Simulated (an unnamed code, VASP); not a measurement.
**Two plane-wave programs on P**

The input INCAR:

```
PREC = Accurate ; ENCUT = 520
EDIFF = 1E-7 ; ISMEAR = 0
SIGMA = 0.15 ; LREAL = F
LASPH = T ; NELM = 60
ALGO = Normal ; ISIF = 2
LWAVE = F ; LCHARG = T
GGA = PS ; IVDW = 12
LELF = T ; LVHAR = T
NBANDS = 30
```

The input KPOINTS:

```
regular mesh
0
Gamma
  12 12 12
```

Contents of POSCAR:

```
P
1.0
   -3.3933973681     -1.9591788840      2.7775152918
    3.3933973681     -1.9591788840      2.7775152918
    0.0000000000      3.9183577679      2.7775152918
P
8
Direct
    0.2292932340      0.2292932340      0.2292932340
    0.7412943680      0.7412943680      0.2412943680
    0.7412943680      0.2412943680      0.7412943680
    0.2412943680      0.7412943680      0.7412943680
    0.7587056320      0.7587056320      0.7587056320
    0.2587056320      0.2587056320      0.7587056320
    0.2587056320      0.7587056320      0.2587056320
    0.7587056320      0.2587056320      0.2587056320
```

Input for the unnamed code:

```yaml
crystal:
  lattice:
    - [-3.3933973681, -1.959178884, 2.7775152918]
    - [3.3933973681, -1.959178884, 2.7775152918]
    - [0.0, 3.9183577679, 2.7775152918]
  atoms:
    - { symbol: P, position: [0.229293234, 0.229293234, 0.229293234] }
    - { symbol: P, position: [0.741294368, 0.741294368, 0.241294368] }
    - { symbol: P, position: [0.741294368, 0.241294368, 0.741294368] }
    - { symbol: P, position: [0.241294368, 0.741294368, 0.741294368] }
    - { symbol: P, position: [0.758705632, 0.758705632, 0.758705632] }
    - { symbol: P, position: [0.258705632, 0.258705632, 0.758705632] }
    - { symbol: P, position: [0.258705632, 0.758705632, 0.258705632] }
    - { symbol: P, position: [0.758705632, 0.258705632, 0.258705632] }
basis:
  ecutwfc: 420
kpoints:
  mp_grid: { grid: [12, 12, 12] }
hamiltonian:
  xc: pbesol
  dispersion: d3bj
scf:
  occupations: { method: gaussian, width: 0.15 }
output:
  forces: true
  stress: true
  eigenvalues: true
```

Alike in both runs: task single point; functional PBEsol; dispersion D3(BJ); k mesh 12 × 12 × 12; occupations gaussian, width 0.15 eV; no spin polarisation.

```csv
,VASP,unnamed code
version,VASP 6.6.1,unnamed code
potentials or method,"VASP PAW PBE potentials, release 64 (P)","scalar-relativistic, plane waves, PAW"
plane-wave cutoff (eV),520,420
valence electrons in the cell,40,40
```

```tsv
	VASP	unnamed code	unnamed code less VASP
gap on the k mesh at the Fermi level (eV)	none	none	-
pressure (GPa)	0.7	0.6	-0.10
traceless stress, the component that is largest in VASP (GPa)	-0.15	-0.18	-0.029
rms of the force components (eV/Å)	0.142	0.148	+0.0057
```

VASP's potentials were made for PBE, not for PBEsol. Atom by atom the forces differ by 0.013 eV/Å (rms over components). A gap of «none» marks a metal or a gap that the smearing closes.

Run times:

|  | unnamed code | VASP |
| --- | --- | --- |
| wall time | 18 s | not given |
| run on | 1 thread | 1 core |
| processor | AMD EPYC 9R45 (Zen 5) | Intel Xeon 8259CL |
| launch command | `dft run input.yaml --threads 1 --pin off --max-ram 2560MiB --backend cpu --events-out ev --progress --plain --runs-dir out` | `mpirun -np 1 vasp_std > vasp.out` |

Each run was timed once on a shared host, so it is rough. A time includes anything else that the run computed. The unnamed code was a development build. These times show the scale of the cost.
